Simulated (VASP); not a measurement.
## B8N7 (a cell with a defect): single point with PBE

System: B8N7 (a cell with a defect).

```xyz
15
Lattice="-1.2770 -2.2119 -4.2240 -1.2770 -2.2119 4.2240 -2.5541 4.4238 0.0000" Properties=species:S:1:pos:R:3 pbc="T T T"
B    -3.8311    0.7373   -0.0007
B    -2.5541   -1.4746   -0.0007
B    -2.5541    2.9492   -0.0007
B    -1.2770    0.7373   -0.0007
B    -1.2770   -0.7373    2.1113
B    -2.5541    1.4746    2.1113
B    -1.2770   -0.7373   -2.1127
B    -2.5541    1.4746   -2.1127
N    -2.1075   -0.8481   -1.5833
N    -3.8311    0.7373    2.6408
N    -2.5541   -1.4746    2.6408
N    -1.2770   -0.7373    0.5287
N    -2.5541    1.4746    0.5287
N    -2.5541   -2.9492    0.5287
N    -3.8311   -0.7373    0.5287
```

This cell differs from its parent crystal: atoms taken out, atom 9 moved 0.125 of the way to it and +0.700 Å across, host rigid.

| Property | Result |
| --- | --- |
| Program | VASP 6.6.1 |
| Task | single point |
| Functional | PBE |
| Potentials or basis | VASP PAW PBE potentials, release 64 (B, N) |
| Cutoff | 520 eV |
| k mesh | 6 × 6 × 6 |
| Occupations | gaussian, width 0.05 eV |
| Spin | no spin polarisation |
| Dipole correction | no |
| Charge | 3 |
| Further INCAR settings | LREAL = Auto; ALGO = Normal; EDIFF = 1e-06; NBANDS = 42; NELECT = 56.0 |

```yaml
Largest_force: 64.994 eV/Å
```

Forces on the atoms (eV/Å):
```
B    -0.372   0.277   3.615
B     0.664   1.276   1.439
B     0.249  -0.073   0.222
B     0.264   0.425   1.243
B    -0.732  -1.933  -2.900
B     0.261  -0.825  -2.163
B    49.492   5.657 -32.136
B     1.599   2.304  -1.906
N   -55.856 -11.594  31.144
N     2.368  -0.374   1.109
N     0.502   4.204   2.077
N     1.065   0.684   2.869
N    -0.077   0.078   0.118
N     0.869   0.136  -3.711
N    -0.296  -0.241  -1.018
```

Levels at points of the mesh, in eV from the Fermi level:
```
           k point  band 26  band 27  band 28  band 29  band 30  band 31
(0.00, 0.00, 0.00)    -0.35    -0.01     0.25     0.94     3.09     4.39
(0.50, 0.00, 0.00)    -1.05    -0.97    -0.49     0.10     3.05     4.48
(0.00, 0.50, 0.50)    -1.31    -1.06    -0.17     0.53     3.28     4.82
(0.00, 0.50, 0.00)    -1.32    -0.79    -0.36     0.18     3.22     4.28
(0.50, 0.00, 0.50)    -1.30    -1.05    -0.36     0.33     3.57     4.74
(0.50, 0.50, 0.00)    -0.84     0.03     0.09     0.66     2.99     3.86
(0.00, 0.00, 0.50)    -1.25    -1.13    -0.56     1.26     3.06     4.01
(0.50, 0.50, 0.50)    -1.32    -1.19    -0.28     0.85     3.16     3.69
```

Run time: 30 min on 1 thread of Intel Xeon 8259CL, on a shared host, peak memory 0.43 GiB.

Caveat: the cell carries a net charge on a neutralising background, which shifts energy and pressure; the cell differs from its parent crystal (atoms taken out, atom 9 moved 0.125 of the way to it and +0.700 Å across, host rigid); the cell is charged against a uniform background, so pressure and absolute levels hang on convention; atoms lie so close that the PAW spheres overlap strongly, which falsifies energies and pressures.
